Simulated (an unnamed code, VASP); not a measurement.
Two plane-wave programs on InP

POSCAR

```
InP
1.0
   -0.0306926876      2.9526328236      2.9526328236
    2.9526328236     -0.0306926876      2.9526328236
    2.9526328236      2.9526328236     -0.0306926876
In P
1 1
Direct
   -0.0008353263     -0.0008353263     -0.0008353263
    0.2508353263      0.2508353263      0.2508353263
```

Contents of INCAR.step1:

```
SYSTEM = InP
PREC     = Accurate       ! precision mode
ENCUT    = 520            ! plane-wave cutoff, eV
ISMEAR   = 0              ! smearing method
SIGMA    = 0.01           ! smearing width, eV
LREAL    = .False.        ! projectors in reciprocal space
LASPH    = .True.         ! aspherical terms in the spheres
NELM     = 100            ! most SCF steps
NBANDS   = 16             ! bands
GGA      = PE             ! functional
ALGO     = Normal         ! electronic algorithm
EDIFF    = 1E-4           ! SCF threshold, eV
LWAVE    = .True.         ! write WAVECAR
LCHARG   = .False.        ! write CHGCAR
```

File INCAR.step2:

```
SYSTEM = InP
PREC     = Accurate       ! precision mode
ENCUT    = 520            ! plane-wave cutoff, eV
EDIFF    = 1E-6           ! SCF threshold, eV
ISMEAR   = 0              ! smearing method
SIGMA    = 0.01           ! smearing width, eV
LREAL    = .False.        ! projectors in reciprocal space
LASPH    = .True.         ! aspherical terms in the spheres
NELM     = 100            ! most SCF steps
ALGO     = Normal         ! electronic algorithm
ISIF     = 2              ! what is computed and relaxed
LWAVE    = .False.        ! write WAVECAR
LCHARG   = .True.         ! write CHGCAR
METAGGA  = R2SCAN         ! meta-GGA
LMIXTAU  = .True.       
LELF     = .True.         ! ELF
LVHAR    = .True.       
NBANDS   = 16             ! bands
ISTART   = 1
```

File KPOINTS:

```
Automatic mesh
0
Gamma
  8 8 8
  0 0 0
```

Input for the unnamed code:

```yaml
crystal:
  lattice:
    - [-0.0306926876, 2.9526328236, 2.9526328236]
    - [2.9526328236, -0.0306926876, 2.9526328236]
    - [2.9526328236, 2.9526328236, -0.0306926876]
  atoms:
    - { symbol: In, position: [-0.0008353263, -0.0008353263, -0.0008353263] }
    - { symbol: P, position: [0.2508353263, 0.2508353263, 0.2508353263] }
kpoints:
  mp_grid: { grid: [8, 8, 8] }
  band_path:
    path:
      - [0.0, 0.0, 0.0]
      - [-0.5, -0.5, 0.0]
      - [-0.375, -0.375, 0.25]
      - [-0.375, 0.0, 0.375]
      - [0.0, 0.0, 0.5]
      - [-0.5, -0.25, 0.25]
    npoints: 1
hamiltonian:
  xc: r2scan
scf:
  occupations: { method: fixed }
  n_extra_bands: 4
output:
  forces: true
  stress: true
  eigenvalues: true
```

Change from the starting cell: epitaxial_111 strain +1.0%.

Alike in both runs: task single point; functional r2SCAN; k mesh 8 × 8 × 8; no spin polarisation.

|  | VASP | unnamed code |
| --- | --- | --- |
| version | VASP 6.6.1 | unnamed code |
| potentials or method | VASP PAW PBE potentials, release 64 (In_d, P) | plane waves, PAW |
| plane-wave cutoff (eV) | 520 | 500 |
| occupations | gaussian, width 0.01 eV | fixed |
| valence electrons in the cell | 18 | 18 |

The unnamed code gave:

* gap on the k mesh at the Fermi level (eV): 0.88
* pressure (GPa): -1.0
* traceless stress, the component that is largest in VASP (GPa): 0.47

What did VASP give for the same quantities?

gap on the k mesh at the Fermi level (eV): 0.88; pressure (GPa): -1.1; traceless stress, the component that is largest in VASP (GPa): 0.47.

VASP's potentials were made for PBE, not for r2SCAN.

How long it took:

- unnamed code: 5 s of wall time on 2 threads of an AMD EPYC 7R13 (Zen 3), started by `dft run input.yaml --threads 2 --pin off --max-ram 29491MiB --backend cpu --events-out ev --progress --plain --runs-dir out`.

Each run was timed once on a shared host, so it is rough. A time includes anything else that the run computed. The unnamed code was a development build. These times show the scale of the cost.
